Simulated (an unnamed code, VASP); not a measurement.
One calculation of Cd, two programs

```
CELL_PARAMETERS angstrom
-3.51278 3.51278 3.51278
3.51278 -3.51278 3.51278
3.51278 3.51278 -3.51278
ATOMIC_POSITIONS crystal
Cd 0.00000 0.30509 0.30509
Cd 0.00000 0.69491 0.69491
Cd 0.30509 0.00000 0.30509
Cd 0.69491 0.00000 0.69491
Cd 0.30509 0.30509 0.00000
Cd 0.69491 0.69491 0.00000
```

Alike in both runs: functional PBE; k mesh 4 × 4 × 4; occupations gaussian, width 0.1 eV; no spin polarisation.

The unnamed code relaxed the structure, and its values are those at the end. VASP's run is a single point on that final structure, the one shown.

```csv
,VASP,unnamed code
version,VASP 6.6.1,unnamed code
potentials or method,"VASP PAW PBE potentials, release 64 (Cd)","scalar-relativistic, plane waves, PAW"
plane-wave cutoff (eV),520,420
valence electrons in the cell,72,120
```

VASP gave:

| Property | Result |
| --- | --- |
| gap on the k mesh at the Fermi level (eV) | none |
| pressure (GPa) | 0.1 |

Task: Estimate the unnamed code's values.

Result: gap on the k mesh at the Fermi level (eV): none; pressure (GPa): -0.1.

A gap of «none» marks a metal or a gap that the smearing closes. VASP's potentials hold 72 valence electrons a cell and the unnamed code's 120, so a difference there can come from the potentials and not from the codes.

Run times:

|  | unnamed code | VASP |
| --- | --- | --- |
| wall time | 225 s | not given |
| run on | 1 thread | 1 core |
| processor | Arm Neoverse N1 | virtual AMD Turin |
| launch command | `dft run input.yaml --threads 1 --pin off --max-ram 2560MiB --backend cpu --events-out ev --progress --plain --runs-dir out` | `mpirun -np 1 vasp_std > vasp.out` |

Each time is that of a single run on a shared host, so it is rough. The unnamed code's time covers its whole relaxation, of 15 steps. The unnamed code was a development build. These times show the scale of the cost.
